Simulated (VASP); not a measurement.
Here is a VASP 6.6.1 calculation.

INCAR

```
SYSTEM = Sn
  PREC = Accurate
  ENCUT = 520
  EDIFF = 1E-6
  ISMEAR = 0
  SIGMA = 0.15
  LREAL = .False.
  LASPH = .True.
  NELM = 100
  ALGO = Fast
  ISIF = 2
  LWAVE = .False.
  LCHARG = .False.
  GGA = PS
  NBANDS = 13
```

File KPOINTS:

```
regular mesh
0
Gamma
  20 20 20
  0 0 0
```

POSCAR

```
Sn
1.0
   -1.7265390000      1.7755470000      2.2214249000
    1.7265390000     -1.7755470000      2.2214249000
    1.7265390000      1.7755470000     -2.2214249000
Sn
1
Direct
    0.0000000000      0.0000000000      0.0000000000
```

Potentials or basis: VASP PAW PBE potentials, release 64 (Sn_d).

Run with:

```console
$ cat potpaw_PBE.64/Sn_d/POTCAR > POTCAR
$ mpirun -np 1 vasp_std > vasp.out
```

Problem. What does it give for the pressure?

Solution. -1.5 GPa.

Problem. Estimate the band gap on the k mesh.

Solution. Zero (bands 7 and 8 overlap by 9.67 eV).

Stress tensor (GPa, compression positive):
```
-1.21  0.00  0.00
 0.00 -1.78  0.00
 0.00  0.00 -1.62
```

Caveat: the cell differs from its parent crystal (strain +0.000 along x and y, -0.050 along z); the PAW data sets were made with another functional, which shifts forces and pressure a little; spin-orbit coupling is left out, which moves the levels of the heavy elements.

Time and hardware: the PBEsol single point behind this needed 3.9 min of wall time on one MPI rank of Intel Xeon 6975P-C (Granite Rapids). The host was shared, so the time is rough.
